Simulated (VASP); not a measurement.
Input of a VASP 6.6.1 run:

File INCAR:

```
  ALGO = Normal
  EDIFF = 1E-7
  EDIFFG = -0.02
  ENCUT = 600
  GGA = PS
  GGA_COMPAT = False
  IBRION = 2
  ISIF = 3
  ISMEAR = -1
  LASPH = True
  LCHARG = False
  LREAL = False
  LWAVE = False
  NELM = 120
  NELMIN = 4
  NSW = 80
  PREC = Accurate
  SIGMA = 0.1
```

KPOINTS

```
k-points
0
Gamma
  11 11 11
```

POSCAR

```
LuH2
1.0
    0.0000000000      2.5165000000      2.5165000000
    2.5165000000      0.0000000000      2.5165000000
    2.5165000000      2.5165000000      0.0000000000
Lu H
1 2
Direct
    0.0000000000      0.0000000000      0.0000000000
    0.2500000000      0.2500000000      0.2500000000
    0.7500000000      0.7500000000      0.7500000000
```

Potentials or basis: VASP PAW PBE potentials, release 64 (Lu, H).

The run is started by

```console
$ cat potpaw_PBE.64/Lu/POTCAR potpaw_PBE.64/H/POTCAR > POTCAR
$ mpirun -np 1 vasp_std > vasp.out
```

(1) What does it give for the relaxed cell?

(2) Estimate the band gap on the k mesh.

(3) Predict the space group after relaxing (to 0.1 Å).

(4) What does it give for the relaxed volume?

## Answers

(1) a = 3.513 Å, b = 3.513 Å, c = 3.513 Å, α = 60.00°, β = 60.00°, γ = 60.00°.

(2) zero (an odd number of electrons rules out a gap without spin polarisation).

(3) Fm-3m (No. 225).

(4) 10.21 Å³/atom.

Caveat: the PAW data sets were made with another functional, which shifts forces and pressure a little; spin-orbit coupling is left out, which moves the levels of the heavy elements; an odd number of electrons without spin polarisation forces a metal; a magnetic or distorted state may lie lower.

Time and hardware: the PBEsol cell relaxation behind this (3 atoms in its input) took 3.3 min of wall time on one MPI rank of Intel Xeon 8259CL. The host was shared with other jobs, which can slow a run.
